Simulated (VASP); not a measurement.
Here is a VASP 6.6.1 calculation.

INCAR

```
SYSTEM = Si2Ge
ALGO     = Normal         ! electronic algorithm
EDIFF    = 1E-7           ! SCF threshold, eV
EDIFFG   = -0.08          ! ionic threshold
ENCUT    = 500            ! plane-wave cutoff, eV
GGA      = PE             ! functional
GGA_COMPAT= .FALSE.      
IBRION   = 2              ! ionic algorithm
ISIF     = 3              ! what is computed and relaxed
ISMEAR   = 0              ! smearing method
LASPH    = .TRUE.         ! aspherical terms in the spheres
LCHARG   = .FALSE.        ! write CHGCAR
LREAL    = .FALSE.        ! projectors in reciprocal space
LWAVE    = .FALSE.        ! write WAVECAR
NELM     = 120            ! most SCF steps
NELMIN   = 4            
NSW      = 36             ! ionic steps
PREC     = Accurate       ! precision mode
SIGMA    = 0.2            ! smearing width, eV
```

Contents of KPOINTS:

```
k-points
0
G
  3 3 5
  0 0 0
```

File POSCAR:

```
Si2Ge
1.0
    5.1554307200      0.0000000000      0.0000000000
    0.0000000000      5.1554307200      0.0000000000
    0.0000000000      0.0000000000      3.5473165600
Si Ge
4 2
Direct
    0.1952949100      0.8047050900      0.0000000000
    0.6952949100      0.6952949100      0.5000000000
    0.8047050900      0.1952949100      0.0000000000
    0.3047050900      0.3047050900      0.5000000000
    0.5000000000      0.5000000000      0.0000000000
    0.0000000000      0.0000000000      0.5000000000
```

Potentials or basis: VASP PAW PBE potentials, release 64 (Si, Ge_d).

Run with:

```sh
$ cat potpaw_PBE.64/Si/POTCAR potpaw_PBE.64/Ge_d/POTCAR > POTCAR
$ mpirun -np 1 vasp_std > vasp.out
```

Question: Estimate the band gap on the k mesh.

Answer: Zero (bands 22 and 23 overlap by 1.44 eV).

Question: What does it give for the relaxed cell?

Answer: a = 5.723 Å, b = 5.723 Å, c = 3.948 Å, α = 90.00°, β = 90.00°, γ = 90.00°.

Question: What does it give for the relaxed volume?

Answer: 21.55 Å³/atom.

Stress tensor (GPa, compression positive):
```
 0.14  0.00  0.00
 0.00  0.14  0.00
 0.00  0.00 -0.50
```

Caveat: the k points lie up to 0.37 Å⁻¹ apart in the final cell, too coarse for converged energies and pressures of a metal; the volume moved by over 15 % at a fixed basis, so the end points are rough; the highest band is partly filled, so the run has too few bands.

The PBE cell relaxation behind this (6 atoms in its input) took 76 s (wall time) on one MPI rank of Intel Xeon 8481C. The host was shared with other jobs.
